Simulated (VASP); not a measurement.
Set up this calculation in VASP 6.6.1, as the native input.

```
Task                   : relaxation of the atoms
Functional             : PBE
Dispersion             : D3(BJ)
Potentials or basis    : VASP PAW PBE potentials, release 64 (S, Hf_pv)
Cutoff                 : 450 eV
k mesh                 : 12 × 12 × 1
Occupations            : gaussian, width 0.02 eV
Spin                   : no spin polarisation
Dipole correction      : yes
Further INCAR settings : ALGO = Normal; EDIFF = 1e-07; NELMDL = -8; IBRION = 2; EDIFFG = -0.01; NSW = 60
```

The structure of HfS2 lies in POSCAR:

```
HfS2
1.0
    3.6902513723      0.0000000000      0.0000000000
   -1.8451256862      3.1331876811      0.0000000000
    0.0000000000      0.0000000000     31.8256452916
S Hf
2 1
Direct
    0.6666666667      0.3333333333      0.4542641854
    0.3333333333      0.6666666667      0.5457358146
    0.0000000000      0.0000000000      0.5000000000
```

This cell differs from its parent crystal: strain along x +0.020.

The input as run:

INCAR

```
ALGO = Normal
DIPOL = 0.5 0.5 0.500
EDIFF = 1E-7
EDIFFG = -0.01
ENCUT = 450
GGA = PE
GGA_COMPAT = F
IBRION = 2
IDIPOL = 3
ISIF = 2
ISMEAR = 0
IVDW = 12
KPAR = 4
LASPH = T
LCHARG = F
LDIPOL = T
LREAL = F
LWAVE = F
NELM = 120
NELMDL = -8
NELMIN = 4
NSW = 60
PREC = Accurate
SIGMA = 0.02
```

KPOINTS

```
k-points
0
Gamma
  12 12 1
```

Potentials or basis: VASP PAW PBE potentials, release 64 (S, Hf_pv).

The run is started by

```console
$ cat potpaw_PBE.64/S/POTCAR potpaw_PBE.64/Hf_pv/POTCAR > POTCAR
$ mpirun -np 4 vasp_std > vasp.out
```

It gave:

The energy gained by relaxing is 2.0 meV/atom, the ionic steps are 6 and the band gap on the k mesh is 1.30 eV (least direct gap 1.96 eV). The dispersion energy per atom is -0.225 eV.

Caveat: the cell differs from its parent crystal (strain along x +0.020); spin-orbit coupling is left out, which moves the levels of the heavy elements.

Run time: 5.1 min on 4 MPI ranks on AMD EPYC 7R13 Processor (Zen 3) (shared host), peak memory 0.58 GiB a rank.
